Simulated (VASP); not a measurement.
Write the native input for VASP 6.6.1 that does the following.

| Property | Result |
| --- | --- |
| Task | single point |
| Functional | PBE |
| Potentials or basis | VASP PAW PBE potentials, release 64 (Mo_sv, W_sv) |
| Cutoff | 520 eV |
| k mesh | 4 × 4 × 6 |
| Occupations | gaussian, width 0.1 eV |
| Spin | no spin polarisation |
| Dipole correction | no |
| Further INCAR settings | ALGO = Normal; EDIFF = 1e-06; NBANDS = 36 |

The structure of MoW3 lies in POSCAR:

```
MoW3
1.0
    4.4883796199      0.0000000000      0.0000000000
    0.0000000000      4.4883796199      0.0000000000
    0.0000000000      0.0000000000      3.1878031252
Mo W
1 3
Direct
    0.5000000000      0.5000000000      0.0000000000
    0.0000000000      0.0000000000      0.0000000000
    0.5000000000      0.0000000000      0.5000000000
    0.0000000000      0.5000000000      0.5000000000
```

One way to write it, as run:

INCAR

```
PREC     = Accurate       # precision mode
ENCUT    = 520            # plane-wave cutoff, eV
EDIFF    = 1E-6           # SCF threshold, eV
ISMEAR   = 0              # smearing method
SIGMA    = 0.1            # smearing width, eV
LREAL    = False          # projectors in reciprocal space
LASPH    = True           # aspherical terms in the spheres
NELM     = 60             # most SCF steps
ALGO     = Normal         # electronic algorithm
ISIF     = 2              # what is computed and relaxed
LWAVE    = False          # write WAVECAR
LCHARG   = True           # write CHGCAR
GGA      = PE             # functional
LELF     = True           # ELF
LVHAR    = True         
NBANDS   = 36             # bands
```

KPOINTS

```
regular mesh
0
Gamma
  4 4 6
```

Potentials or basis: VASP PAW PBE potentials, release 64 (Mo_sv, W_sv).

Command:

```console
$ cat potpaw_PBE.64/Mo_sv/POTCAR potpaw_PBE.64/W_sv/POTCAR > POTCAR
$ mpirun -np 1 vasp_std > vasp.out
```

It gave:

```
Pressure               : 0.5 GPa
Band gap on the k mesh : zero (bands 28 and 29 overlap by 1.49 eV)
```

Caveat: spin-orbit coupling is left out, which moves the levels of the heavy elements.

Run time: 37 s on 1 thread of Intel(R) Xeon(R) 6975P-C (Granite Rapids), with other jobs on the host, peak memory 0.19 GiB.
